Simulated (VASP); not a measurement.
# CoO (F-43m) in VASP: single point with r2SCAN

Aim: the single point of CoO with r2SCAN.

Everything below comes from runs of VASP 6.6.1. Logs are shortened: lines on timing, memory, paths and dates and some standing lists are left out, and cuts for length are marked.

## (1) The cell of the first run

It takes space group F-43m (No. 216, cubic). Conventional cell: a = 4.542 Å, b = 4.542 Å, c = 4.542 Å, α = 90.00°, β = 90.00°, γ = 90.00°. Within 2.6 Å of Co (site symmetry -43m) lie 4 O at 1.97 Å. Within 2.6 Å of O (site symmetry -43m) lie 4 Co at 1.97 Å.

## (2) Single point, r2SCAN

Contents of POSCAR:

```
CoO
1.0
    0.0000000000      2.2712396154      2.2712396154
    2.2712396154      0.0000000000      2.2712396154
    2.2712396154      2.2712396154      0.0000000000
Co O
1 1
Direct
    0.0000000000      0.0000000000      0.0000000000
    0.2500000000      0.2500000000      0.2500000000
```

Contents of INCAR.step1:

```
PREC     = Accurate       # precision mode
ENCUT    = 520            # plane-wave cutoff, eV
ISMEAR   = 0              # smearing method
SIGMA    = 0.02           # smearing width, eV
LREAL    = False          # projectors in reciprocal space
LASPH    = True           # aspherical terms in the spheres
NELM     = 60             # most SCF steps
NBANDS   = 14             # bands
GGA      = PE             # functional
ALGO     = Normal         # electronic algorithm
EDIFF    = 1E-4           # SCF threshold, eV
LWAVE    = True           # write WAVECAR
LCHARG   = False          # write CHGCAR
```

Contents of INCAR.step2:

```
PREC     = Accurate       # precision mode
ENCUT    = 520            # plane-wave cutoff, eV
EDIFF    = 1E-6           # SCF threshold, eV
ISMEAR   = 0              # smearing method
SIGMA    = 0.02           # smearing width, eV
LREAL    = False          # projectors in reciprocal space
LASPH    = True           # aspherical terms in the spheres
NELM     = 60             # most SCF steps
ALGO     = Normal         # electronic algorithm
ISIF     = 2              # what is computed and relaxed
LWAVE    = False          # write WAVECAR
LCHARG   = False          # write CHGCAR
METAGGA  = R2SCAN         # meta-GGA
LMIXTAU  = True         
NBANDS   = 14             # bands
ISTART   = 1
```

Contents of KPOINTS:

```
regular mesh
0
Gamma
  14 14 14
```

Potentials or basis: VASP PAW PBE potentials, release 64 (Co, O).

Started as:

```
$ cat potpaw_PBE.64/Co/POTCAR potpaw_PBE.64/O/POTCAR > POTCAR
$ cp INCAR.step1 INCAR
$ mpirun -np 1 vasp_std > vasp.out
$ cp INCAR.step2 INCAR
$ mpirun -np 1 vasp_std > vasp.out
```

OUTCAR:

```text
PREC = Accurate
   ENCUT = 520
   EDIFF = 1E-6
   ISMEAR = 0
   LREAL = False
   LASPH = True
   NELM = 60
   ISIF = 2
   METAGGA = R2SCAN
   ISTART = 1

 ion  position               nearest neighbor table
   1  0.000  0.000  0.000-   2 1.97   2 1.97   2 1.97   2 1.97
   2  0.250  0.250  0.250-   1 1.97   1 1.97   1 1.97   1 1.97

  LATTYP: Found a face centered cubic cell.
 ALAT       =     4.5424792308

  Lattice vectors:

 A1 = (   0.0000000000,   2.2712396154,   2.2712396154)
 A2 = (   2.2712396154,   0.0000000000,   2.2712396154)
 A3 = (   2.2712396154,   2.2712396154,   0.0000000000)

Analysis of symmetry for initial positions (statically):
=====================================================================
 Subroutine PRICEL returns:
 Original cell was already a primitive cell.

 Routine SETGRP: Setting up the symmetry group for a
 face centered cubic supercell.

 Subroutine GETGRP returns: Found 24 space group operations
 (whereof 24 operations were pure point group operations)
 out of a pool of 48 trial point group operations.

The static configuration has the point symmetry T_d .

Analysis of symmetry for dynamics (positions and initial velocities):
=====================================================================
 Subroutine PRICEL returns:
 Original cell was already a primitive cell.

 Routine SETGRP: Setting up the symmetry group for a
 face centered cubic supercell.

 Subroutine GETGRP returns: Found 24 space group operations
 (whereof 24 operations were pure point group operations)
 out of a pool of 48 trial point group operations.

The dynamic configuration has the point symmetry T_d .

 Subroutine INISYM returns: Found 24 space group operations
 (whereof 24 operations are pure point group operations),
 and found     1 'primitive' translations

----------------------------------------------------------------------------------------

                                     Primitive cell

  volume of cell :      23.4325

  direct lattice vectors                    reciprocal lattice vectors
     0.000000000  2.271239615  2.271239615    -0.220144100  0.220144100  0.220144100
     2.271239615  0.000000000  2.271239615     0.220144100 -0.220144100  0.220144100
     2.271239615  2.271239615  0.000000000     0.220144100  0.220144100 -0.220144100

  length of vectors
     3.212017867  3.212017867  3.212017867     0.381300765  0.381300765  0.381300765

  position of ions in fractional coordinates (direct lattice)
     0.000000000  0.000000000  0.000000000
[... 88 lines left out ...]
   PSTRESS=    0.0 pullay stress
   NELECT =      15.0000    total number of electrons
   NUPDOWN=      -1.0000    fix difference up-down
   EMIN   =  10.00;   EMAX   =-10.00  energy-range for DOS
   EFERMI =   0.00;   METHOD = LEGACY
   ISMEAR =     0;   SIGMA  =   0.02  broadening in eV -4-tet -1-fermi 0-gaus
   EFERMI_NEDOS =   21; number of points for ismear=-14 and -15
   IALGO  =     38    algorithm
   IMIX   =      4    mixing-type and parameters
     AMIX     =   0.40;   BMIX     =  1.00
     AMIX_MAG =   1.60;   BMIX_MAG =  1.00
  volume/ion in A,a.u.               =      11.72        79.07
  Fermi-wavevector in a.u.,A,eV,Ry     =   1.410909  2.666231 27.084626  1.990664
  Thomas-Fermi vector in A             =   2.532814
   LORBIT       =      0    0 simple, 1 ext, 2 COOP (PROOUT), +10 PAW based schemes
   METAGGA = R2SCAN    functional components
   LHFCALC =     F    Hartree Fock is set to
   AEXX    =    0.0000 exact exchange contribution
   IVDW    =     0    specifies the selected vdW correction
   LEPSILON=     F    determine dielectric tensor
   LRPA    =     F    only Hartree local field effects (RPA)
 non-spin polarized calculation
 Gauss-broadening in eV      SIGMA  =   0.02
  energy-cutoff  :      520.00
  volume of cell :       23.43
 maximum number of plane-waves:       644
   NGX = 11   NGY = 11   NGZ = 11

 number of electron      15.0000014 magnetization

 Free energy of the ion-electron system (eV)
  ---------------------------------------------------
  ext. energy  EPLUGINS =         0.00000000
  ---------------------------------------------------
  free energy    TOTEN  =       -20.00136461 eV

  energy without entropy =      -20.00052604  energy(sigma->0) =      -20.00094533

 E-fermi :   5.7329     XC(G=0): -11.7726

 val. band max:        5.7327931803   @ k =  -0.4286   0.2143   0.0714
 cond. band min:       5.7337830314   @ k =  -0.4286   0.3571   0.0714
 fundamental gap:      0.0009898511
 Fermi energy:         5.7329345249

 k-point     1 :       0.0000    0.0000    0.0000
  band No.  band energies     occupation
      1     -15.6488      2.00000
      2      -0.2800      2.00000
      3      -0.2800      2.00000
      4      -0.2800      2.00000
      5       4.2511      2.00000
      6       4.2511      2.00000
      7       6.1476      0.00000
      8       6.9711      0.00000
      9       6.9711      0.00000
     10       6.9711      0.00000
     11      20.4957      0.00000
     12      20.4957      0.00000
     13      20.4958      0.00000
     14      26.2541      0.00000
[... 377 lines left out ...]
      1     -15.3276      2.00000
      2      -1.1027      2.00000
      3      -0.1418      2.00000
      4      -0.1014      2.00000
      5       4.0487      2.00000
      6       4.3727      2.00000
      7       5.8374      0.00000
      8       6.3732      0.00000
      9       6.4862      0.00000
     10       8.9302      0.00000
     11      17.0906      0.00000
     12      19.4422      0.00000
     13      20.1192      0.00000
     14      22.2660      0.00000

 [... further k-points ...]

------------------------ aborting loop because EDIFF is reached ----------------------------------------

  FORCE on cell =-STRESS in cart. coord.  units (eV):
  Direction    XX          YY          ZZ          XY          YZ          ZX
  --------------------------------------------------------------------------------------
  -------------------------------------------------------------------------------------
  Total       -3.2645187     -3.2645187     -3.2645187      0.0000000     -0.0000000      0.0000000
  in kB     -223.2085767   -223.2085767   -223.2085767      0.0000000     -0.0000000      0.0000000
  external PRESSURE =    -223.2085767 kB  Pullay stress =       0.0000000 kB

 VOLUME and BASIS-vectors are now :
 -----------------------------------------------------------------------------
  energy-cutoff  :      520.00
  volume of cell :       23.43
      direct lattice vectors                 reciprocal lattice vectors
     0.000000000  2.271239615  2.271239615    -0.220144100  0.220144100  0.220144100
     2.271239615  0.000000000  2.271239615     0.220144100 -0.220144100  0.220144100
     2.271239615  2.271239615  0.000000000     0.220144100  0.220144100 -0.220144100

 POSITION                                       TOTAL-FORCE (eV/Angst)
 -----------------------------------------------------------------------------------
      0.00000      0.00000      0.00000         0.000000      0.000000      0.000000
      1.13562      1.13562      1.13562        -0.000000     -0.000000     -0.000000
 -----------------------------------------------------------------------------------
    total drift:                               -0.000020     -0.000020     -0.000020

  FREE ENERGIE OF THE ION-ELECTRON SYSTEM (eV)
  ---------------------------------------------------
  free  energy   TOTEN  =       -20.0013646087 eV

  energy  without entropy=      -20.0005260437  energy(sigma->0) =      -20.00094533
```

OSZICAR.step1:

```text
N       E                     dE             d eps       ncg     rms          rms(c)
DAV:   1     0.840086660360E+02    0.84009E+02   -0.68793E+03  2920   0.117E+03
DAV:   2    -0.980955699230E+01   -0.93818E+02   -0.82031E+02  3244   0.253E+02
DAV:   3    -0.155047120754E+02   -0.56952E+01   -0.55208E+01  3374   0.701E+01
DAV:   4    -0.155762950369E+02   -0.71583E-01   -0.71548E-01  3298   0.792E+00
DAV:   5    -0.155783246747E+02   -0.20296E-02   -0.20296E-02  3468   0.137E+00    0.143E+01
DAV:   6    -0.169597466845E+02   -0.13814E+01   -0.36520E+01  2912   0.876E+01    0.212E+01
DAV:   7    -0.130016292767E+02    0.39581E+01   -0.22135E+01  3008   0.858E+01    0.463E+00
DAV:   8    -0.129357267246E+02    0.65903E-01   -0.73114E-01  3748   0.960E+00    0.150E+00
DAV:   9    -0.129370479169E+02   -0.13212E-02   -0.34039E-02  3764   0.178E+00    0.429E-01
DAV:  10    -0.129361061489E+02    0.94177E-03   -0.10421E-02  4164   0.139E+00    0.181E-01
DAV:  11    -0.129356775739E+02    0.42858E-03   -0.87140E-04  3870   0.340E-01    0.853E-02
DAV:  12    -0.129356334702E+02    0.44104E-04   -0.36688E-04  2978   0.172E-01
   1 F= -.12935633E+02 E0= -.12935301E+02  d E =-.664149E-03
```

It took 40 s on 1 thread of Intel Xeon 6975P-C (Granite Rapids), shared host; peak memory 0.16 GiB.

Results:

| Property | Result |
| --- | --- |
| Free energy | -20.0014 eV |
| Pressure | -22.3 GPa |

Caveat: the PAW data sets were made with another functional, which shifts forces and pressure a little; an odd number of electrons without spin polarisation forces a metal; a magnetic or distorted state may lie lower; the run has no spin polarisation; semilocal functionals often make such compounds metallic where correlation or magnetic order opens a gap, which also shifts bond lengths. Spin polarisation is off, so any magnetic state and its effect on volume and gap are missing.
